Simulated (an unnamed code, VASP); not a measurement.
# Two plane-wave programs on Sc3Cu

```
Sc Cu
1.0
    -2.06913    2.06913    4.85582
     2.06913   -2.06913    4.85582
     2.06913    2.06913   -4.85582
Sc Cu
3 1
Direct
  0.50000 0.50000 0.00000
  0.25000 0.75000 0.50000
  0.75000 0.25000 0.50000
  0.00000 0.00000 0.00000
```

Alike in both runs: functional PBE; k mesh 6 × 6 × 6; occupations gaussian, width 0.1 eV; no spin polarisation.

The unnamed code relaxed the structure, and its values are those at the end. VASP's run is a single point on that final structure, the one shown.

|  | VASP | unnamed code |
| --- | --- | --- |
| version | VASP 6.6.1 | unnamed code |
| potentials or method | VASP PAW PBE potentials, release 64 (Sc_sv, Cu) | scalar-relativistic, plane waves, PAW |
| plane-wave cutoff (eV) | 520 | 420 |
| valence electrons in the cell | 44 | 52 |

The unnamed code gave:

| Item | Value |
| --- | --- |
| gap on the k mesh at the Fermi level (eV) | none |
| pressure (GPa) | -0.1 |

Question: Which values does VASP return?

Answer: gap on the k mesh at the Fermi level (eV): none; pressure (GPa): 0.2.

A gap of «none» marks a metal or a gap that the smearing closes. The functional is the same, so the differences come from potentials, cutoffs and numerics. VASP's potentials hold 44 valence electrons a cell and the unnamed code's 52, so a difference there can come from the potentials and not from the codes.

How long it took:

- unnamed code: 35 s of wall time on 1 thread of an Intel Xeon Platinum 8259CL (Skylake/Cascade Lake), started by `dft run input.yaml --threads 1 --pin off --max-ram 2560MiB --backend cpu --events-out ev --progress --plain --runs-dir out`.

Each run was timed once on a host shared with other jobs, which can slow it. The unnamed code's time covers its whole relaxation, of 6 steps. The unnamed code was a development build. These times show the scale of the cost.
